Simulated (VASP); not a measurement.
# TaC (Fm-3m) in VASP: notebook

Runs on TaC. Level: LDA. Tasks: single point.

Everything below comes from runs of VASP 6.6.1. Logs are shortened: lines on timing, memory, paths and dates and some standing lists are left out, and cuts for length are marked.

**1. The cell of the first run**

Symmetry: Fm-3m, No. 225, cubic system. The conventional cell has a = 4.355 Å, b = 4.355 Å, c = 4.355 Å, α = 90.00°, β = 90.00°, γ = 90.00°. Ta (site symmetry m-3m) has 6 C at 2.18 Å within 2.9 Å. Within 2.9 Å of C (site symmetry m-3m) lie 6 Ta at 2.18 Å.

**2. Single point, LDA (volume scaled by 0.94)**

The input, INCAR:

```
SYSTEM = TaC
  PREC = Accurate
  ENCUT = 600
  EDIFF = 1E-6
  ISMEAR = -1
  SIGMA = 0.05
  LREAL = .False.
  LASPH = .True.
  NELM = 120
  ALGO = Normal
  ISIF = 2
  LWAVE = .False.
  LCHARG = .False.
  GGA = CA
  NBANDS = 14
  GGA_COMPAT = .False.
```

The input, KPOINTS:

```
Automatic mesh
0
Gamma
  10 10 10
  0 0 0
```

The input, POSCAR:

```
TaC
1.0
    0.0000000000      2.1776199197      2.1776199197
    2.1776199197      0.0000000000      2.1776199197
    2.1776199197      2.1776199197      0.0000000000
Ta C
1 1
Direct
    0.0000000000      0.0000000000      0.0000000000
    0.5000000000      0.5000000000      0.5000000000
```

Potentials or basis: VASP PAW LDA potentials, release 64 (Ta_pv, C).

Started as:

```
$ cat potpaw_LDA.64/Ta_pv/POTCAR potpaw_LDA.64/C/POTCAR > POTCAR
$ mpirun -np 1 vasp_std > vasp.out
```

OUTCAR:

```text
SYSTEM = TaC
   PREC = Accurate
   ENCUT = 600
   EDIFF = 1E-6
   ISMEAR = -1
   LREAL = .False.
   LASPH = .True.
   NELM = 120
   ISIF = 2
   GGA = CA

 ion  position               nearest neighbor table
   1  0.000  0.000  0.000-   2 2.18   2 2.18   2 2.18   2 2.18   2 2.18   2 2.18
   2  0.500  0.500  0.500-   1 2.18   1 2.18   1 2.18   1 2.18   1 2.18   1 2.18

  LATTYP: Found a face centered cubic cell.
 ALAT       =     4.3552398394

  Lattice vectors:

 A1 = (   0.0000000000,   2.1776199197,   2.1776199197)
 A2 = (   2.1776199197,   0.0000000000,   2.1776199197)
 A3 = (   2.1776199197,   2.1776199197,   0.0000000000)

Analysis of symmetry for initial positions (statically):
=====================================================================
 Subroutine PRICEL returns:
 Original cell was already a primitive cell.

 Routine SETGRP: Setting up the symmetry group for a
 face centered cubic supercell.

 Subroutine GETGRP returns: Found 48 space group operations
 (whereof 48 operations were pure point group operations)
 out of a pool of 48 trial point group operations.

The static configuration has the point symmetry O_h .

Analysis of symmetry for dynamics (positions and initial velocities):
=====================================================================
 Subroutine PRICEL returns:
 Original cell was already a primitive cell.

 Routine SETGRP: Setting up the symmetry group for a
 face centered cubic supercell.

 Subroutine GETGRP returns: Found 48 space group operations
 (whereof 48 operations were pure point group operations)
 out of a pool of 48 trial point group operations.

The dynamic configuration has the point symmetry O_h .

 Subroutine INISYM returns: Found 48 space group operations
 (whereof 48 operations are pure point group operations),
 and found     1 'primitive' translations

----------------------------------------------------------------------------------------

                                     Primitive cell

  volume of cell :      20.6527

  direct lattice vectors                    reciprocal lattice vectors
     0.000000000  2.177619920  2.177619920    -0.229608480  0.229608480  0.229608480
     2.177619920  0.000000000  2.177619920     0.229608480 -0.229608480  0.229608480
     2.177619920  2.177619920  0.000000000     0.229608480  0.229608480 -0.229608480

  length of vectors
     3.079619624  3.079619624  3.079619624     0.397693553  0.397693553  0.397693553

  position of ions in fractional coordinates (direct lattice)
     0.000000000  0.000000000  0.000000000
     0.500000000  0.500000000  0.500000000

  ion indices of the primitive-cell ions
   primitive index   ion index
                 1           1
                 2           2

----------------------------------------------------------------------------------------

 KPOINTS: Automatic mesh

Automatic generation of k-mesh.
 Grid dimensions read from file:
 generate k-points for:   10   10   10

 Generating k-lattice:

  Cartesian coordinates                     Fractional coordinates (reciprocal lattice)
    -0.022960848  0.022960848  0.022960848     0.100000000  0.000000000  0.000000000
     0.022960848 -0.022960848  0.022960848     0.000000000  0.100000000  0.000000000
     0.022960848  0.022960848 -0.022960848     0.000000000  0.000000000  0.100000000

  Length of vectors
     0.039769355  0.039769355  0.039769355

  Shift w.r.t. Gamma in fractional coordinates (k-lattice)
     0.000000000  0.000000000  0.000000000

 Subroutine IBZKPT returns following result:
 ===========================================

 Found     47 irreducible k-points:

 Following reciprocal coordinates:
            Coordinates               Weight
  0.000000  0.000000  0.000000      1.000000
  0.100000  0.000000  0.000000      8.000000
  0.200000  0.000000  0.000000      8.000000
  0.300000  0.000000  0.000000      8.000000
  0.400000  0.000000  0.000000      8.000000
  0.500000  0.000000  0.000000      4.000000
[... 16 lines left out ...]
  0.300000  0.300000  0.000000      6.000000
  0.400000  0.300000  0.000000     24.000000
 [... further k-points ...]
   k-points           NKPTS =     47   k-points in BZ     NKDIM =     47   number of bands    NBANDS=     14
   number of dos      NEDOS =    301   number of ions     NIONS =      2
   total plane-waves  NPLWV =  21952
   dimension x,y,z NGX =    28 NGY =   28 NGZ =   28
   dimension x,y,z NGXF=    56 NGYF=   56 NGZF=   56
   ions per type =               1   1
   NGX,Y,Z   is equivalent  to a cutoff of  15.12, 15.12, 15.12 a.u.
   NGXF,Y,Z  is equivalent  to a cutoff of  30.23, 30.23, 30.23 a.u.
 SYSTEM =  TaC
   PREC   = accura    normal or accurate (medium, high low for compatibility)
   ISTART =      0    job   : 0-new  1-cont  2-samecut
   ICHARG =      2    charge: 1-file 2-atom 10-const
   ISPIN  =      1    spin polarized calculation?
   LNONCOLLINEAR =      F non collinear calculations
   LSORBIT =      F    spin-orbit coupling
   LASPH  =      T    aspherical Exc in radial PAW
   ENCUT  =  600.0 eV  44.10 Ry    6.64 a.u.   6.15  6.15  6.15*2*pi/ulx,y,z
   NELM   =    120;   NELMIN=  2; NELMDL= -5     # of ELM steps
   EDIFF  = 0.1E-05   stopping-criterion for ELM
   LREAL  =      F    real-space projection
   EDIFFG = 0.1E-04   stopping-criterion for IOM
   NSW    =      0    number of steps for IOM
   IBRION =     -1    ionic relax: 0-MD 1-quasi-New 2-CG
   NFREE  =      0    steps in history (QN), initial steepest desc. (CG)
   ISIF   =      2    stress and relaxation
   ISYM   =      2    0-nonsym 1-usesym 2-fastsym
   POTIM  = 0.5000    time-step for ionic-motion
   TEBEG  =    0.0;   TEEND  =   0.0 temperature during run
   PSTRESS=    0.0 pullay stress
   NELECT =      15.0000    total number of electrons
   NUPDOWN=      -1.0000    fix difference up-down
   EMIN   =  10.00;   EMAX   =-10.00  energy-range for DOS
[... 5 lines left out ...]
     AMIX     =   0.40;   BMIX     =  1.00
     AMIX_MAG =   1.60;   BMIX_MAG =  1.00
  volume/ion in A,a.u.               =      10.33        69.69
  Fermi-wavevector in a.u.,A,eV,Ry     =   1.471566  2.780857 29.463517  2.165507
  Thomas-Fermi vector in A             =   2.586687
   LORBIT       =      0    0 simple, 1 ext, 2 COOP (PROOUT), +10 PAW based schemes
   GGA     = CA    functional components
   LHFCALC =     F    Hartree Fock is set to
   AEXX    =    0.0000 exact exchange contribution
   IVDW    =     0    specifies the selected vdW correction
   LEPSILON=     F    determine dielectric tensor
   LRPA    =     F    only Hartree local field effects (RPA)
 non-spin polarized calculation
  energy-cutoff  :      600.00
  volume of cell :       20.65
 maximum number of plane-waves:       701
 NGX is ok and might be reduce to    28
   NGX = 13   NGY = 13   NGZ = 13

 number of electron      15.0000001 magnetization

 Free energy of the ion-electron system (eV)
  ---------------------------------------------------
  ext. energy  EPLUGINS =         0.00000000
  ---------------------------------------------------
  free energy    TOTEN  =       -24.25223864 eV

  energy without entropy =      -24.25024772  energy(sigma->0) =      -24.25124318

 E-fermi :   8.9267     XC(G=0): -13.7330

 val. band max:        8.8829724979   @ k =   0.2000   0.0000   0.0000
 cond. band min:       9.1494871551   @ k =  -0.4000   0.3000   0.0000
 fundamental gap:      0.2665146572
 Fermi energy:         8.9267256497

 k-point     1 :       0.0000    0.0000    0.0000
  band No.  band energies     occupation
      1     -25.6296      2.00000
      2     -25.6296      2.00000
      3     -25.6296      2.00000
      4      -6.0723      2.00000
      5       7.5220      2.00000
      6       7.5220      2.00000
      7       7.5220      2.00000
      8       8.5484      1.99897
      9       8.5484      1.99897
     10       8.5484      1.99897
     11       9.7256      0.00000
     12       9.7256      0.00000
     13      16.6078      0.00000
     14      19.2123      0.00000

 k-point     2 :       0.1000    0.0000    0.0000
  band No.  band energies     occupation
      1     -25.7262      2.00000
      2     -25.6389      2.00000
      3     -25.6389      2.00000
      4      -5.7584      2.00000
      5       6.3218      2.00000
      6       6.7845      2.00000
      7       6.7845      2.00000
      8       8.1295      2.00000
      9       8.1295      2.00000
     10       9.2021      0.00808
     11      11.4906      0.00000
     12      11.4906      0.00000
     13      17.0950      0.00000
     14      19.9789      0.00000

 k-point     3 :       0.2000    0.0000    0.0000
  band No.  band energies     occupation
      1     -25.9713      2.00000
      2     -25.6631      2.00000
      3     -25.6631      2.00000
      4      -4.8865      2.00000
      5       4.5142      2.00000
      6       5.2810      2.00000
      7       5.2810      2.00000
      8       8.8830      1.41160
      9       8.8830      1.41160
     10       9.8306      0.00000
     11      13.9868      0.00000
     12      13.9868      0.00000
     13      18.0978      0.00000
     14      21.2967      0.00000
[... 324 lines left out ...]
 k-point    23 :       0.3000    0.3000    0.0000
  band No.  band energies     occupation
      1     -26.1999      2.00000
      2     -25.8443      2.00000
      3     -25.8443      2.00000
      4      -3.8416      2.00000
      5       2.6399      2.00000
      6       4.9761      2.00000
      7       6.6436      2.00000
      8       6.6436      2.00000
      9      11.0376      0.00000
     10      13.1161      0.00000
     11      13.1161      0.00000
     12      16.1576      0.00000
     13      21.2555      0.00000
     14      21.4606      0.00000

 k-point    24 :       0.4000    0.3000    0.0000
  band No.  band energies     occupation
      1     -26.3175      2.00000
      2     -25.9076      2.00000
      3     -25.8784      2.00000
      4      -3.5808      2.00000
      5       2.8504      2.00000
      6       4.3655      2.00000
      7       6.2477      2.00000
      8       7.1468      2.00000
      9      12.0290      0.00000
     10      13.4116      0.00000
     11      13.6440      0.00000
     12      17.1589      0.00000
     13      20.3503      0.00000
     14      21.3202      0.00000

 [... further k-points ...]
[... 5 lines left out ...]
  --------------------------------------------------------------------------------------
  -------------------------------------------------------------------------------------
  Total        2.2672599      2.2672599      2.2672599      0.0000000      0.0000000      0.0000000
  in kB      175.8877733    175.8877733    175.8877733      0.0000000      0.0000000      0.0000000
  external PRESSURE =     175.8877733 kB  Pullay stress =       0.0000000 kB

 VOLUME and BASIS-vectors are now :
 -----------------------------------------------------------------------------
  energy-cutoff  :      600.00
  volume of cell :       20.65
      direct lattice vectors                 reciprocal lattice vectors
     0.000000000  2.177619920  2.177619920    -0.229608480  0.229608480  0.229608480
     2.177619920  0.000000000  2.177619920     0.229608480 -0.229608480  0.229608480
     2.177619920  2.177619920  0.000000000     0.229608480  0.229608480 -0.229608480

 POSITION                                       TOTAL-FORCE (eV/Angst)
 -----------------------------------------------------------------------------------
      0.00000      0.00000      0.00000        -0.000000      0.000000      0.000000
      2.17762      2.17762      2.17762         0.000000     -0.000000     -0.000000
 -----------------------------------------------------------------------------------
    total drift:                                0.000000      0.000000      0.000000

  FREE ENERGIE OF THE ION-ELECTRON SYSTEM (eV)
  ---------------------------------------------------
  free  energy   TOTEN  =       -24.2522386445 eV

  energy  without entropy=      -24.2502477160  energy(sigma->0) =      -24.25124318
```

It took 15 s on 1 thread of Intel Xeon Platinum 8488C (Sapphire Rapids), shared host; peak memory 0.15 GiB.

Results:

```
Free energy : -24.2522 eV
Pressure    : 17.6 GPa
```

Levels at points of the mesh, in eV from the Fermi level:
```tsv
k point	band 4	band 5	band 6	band 7	band 8	band 9	band 10	band 11	band 12	band 13
(0.00, 0.00, 0.00)	-15.00	-1.40	-1.40	-1.40	-0.38	-0.38	-0.38	0.80	0.80	7.68
(0.50, 0.00, 0.00)	-9.98	-9.06	-5.76	-5.76	3.06	3.06	4.16	5.86	10.89	10.89
(0.50, 0.50, 0.00)	-12.89	-4.88	-4.41	-1.60	-1.60	2.96	4.59	4.59	7.81	9.35
```

Caveat: spin-orbit coupling is left out, which moves the levels of the heavy elements.

**3. Single point, LDA (volume scaled by 0.96)**

The input, INCAR:

```
PREC     = Accurate       # precision mode
ENCUT    = 600            # plane-wave cutoff, eV
EDIFF    = 1E-6           # SCF threshold, eV
ISMEAR   = -1             # smearing method
SIGMA    = 0.05           # smearing width, eV
LREAL    = F              # projectors in reciprocal space
LASPH    = T              # aspherical terms in the spheres
NELM     = 120            # most SCF steps
ALGO     = Normal         # electronic algorithm
ISIF     = 2              # what is computed and relaxed
LWAVE    = F              # write WAVECAR
LCHARG   = F              # write CHGCAR
NBANDS   = 14             # bands
GGA_COMPAT= F
```

The input, KPOINTS:

```
Automatic mesh
0
Gamma
  10 10 10
```

The input, POSCAR:

```
TaC
1.0
    0.0000000000      2.1929557765      2.1929557765
    2.1929557765      0.0000000000      2.1929557765
    2.1929557765      2.1929557765      0.0000000000
Ta C
1 1
Direct
    0.0000000000      0.0000000000      0.0000000000
    0.5000000000      0.5000000000      0.5000000000
```

Potentials or basis: VASP PAW LDA potentials, release 64 (Ta_pv, C).

Started as:

```
$ cat potpaw_LDA.64/Ta_pv/POTCAR potpaw_LDA.64/C/POTCAR > POTCAR
$ mpirun -np 1 vasp_std > vasp.out
```

It took 14 s on 1 thread of Intel Xeon Platinum 8488C (Sapphire Rapids), shared host; peak memory 0.15 GiB.

Results (log left out):

```yaml
Free_energy: -24.2889 eV
Pressure: 8.9 GPa
```

Levels at points of the mesh, in eV from the Fermi level:
```
           k point  band 6  band 7  band 8  band 9  band 10  band 11
(0.00, 0.00, 0.00)   -1.37   -1.37   -0.37   -0.37    -0.37     0.77
(0.50, 0.00, 0.00)   -5.64   -5.64    2.96    2.96     4.03     5.78
(0.50, 0.50, 0.00)   -4.42   -1.61   -1.61    2.87     4.44     4.44
```

Caveat: spin-orbit coupling is left out, which moves the levels of the heavy elements.

**4. Single point, LDA (volume scaled by 0.98)**

The input, INCAR:

```
  ALGO = Normal
  EDIFF = 1E-6
  ENCUT = 600
  GGA = CA
  GGA_COMPAT = False
  ISIF = 2
  ISMEAR = -1
  LASPH = True
  LCHARG = True
  LELF = True
  LREAL = False
  LVHAR = True
  LWAVE = False
  NBANDS = 14
  NELM = 120
  PREC = Accurate
  SIGMA = 0.05
```

The input, KPOINTS:

```
k-points
0
Gamma
  10 10 10
```

The input, POSCAR:

```
TaC
1.0
    0.0000000000      2.2080800874      2.2080800874
    2.2080800874      0.0000000000      2.2080800874
    2.2080800874      2.2080800874      0.0000000000
Ta C
1 1
Direct
    0.0000000000      0.0000000000      0.0000000000
    0.5000000000      0.5000000000      0.5000000000
```

Started as:

```
$ cat potpaw_LDA.64/Ta_pv/POTCAR potpaw_LDA.64/C/POTCAR > POTCAR
$ mpirun -np 1 vasp_std > vasp.out
```

It took 18 s on 1 thread of Intel Xeon Platinum 8488C (Sapphire Rapids), shared host; peak memory 0.15 GiB.

The run converged. Its results:

| Property | Result |
| --- | --- |
| Free energy | -24.3028 eV |
| Pressure | 1.1 GPa |

Levels at points of the mesh, in eV from the Fermi level:
```csv
k point,band 6,band 7,band 8,band 9,band 10,band 11
"(0.00, 0.00, 0.00)",-1.33,-1.33,-0.37,-0.37,-0.37,0.74
"(0.50, 0.00, 0.00)",-5.53,-5.53,2.87,2.87,3.90,5.70
"(0.50, 0.50, 0.00)",-4.42,-1.61,-1.61,2.77,4.30,4.30
```

Caveat: spin-orbit coupling is left out, which moves the levels of the heavy elements.

**5. Summary**

```csv
cell,gap on the mesh (eV),pressure (GPa)
"a = 3.080 Å, angles 60.0°, 2 atoms",none,17.6
"a = 3.101 Å, angles 60.0°, 2 atoms",none,8.9
"a = 3.123 Å, angles 60.0°, 2 atoms",none,1.1
```

Alike in all rows: task single point; level LDA; potentials or basis VASP PAW LDA potentials, release 64 (Ta_pv, C); no spin polarisation; k mesh 10 × 10 × 10; cutoff (eV) 600; smearing fermi-dirac 0.05 eV.

Caveats: spin-orbit coupling is left out, which moves the levels of the heavy elements.

Absolute energies hang on the potentials; compare differences alone.
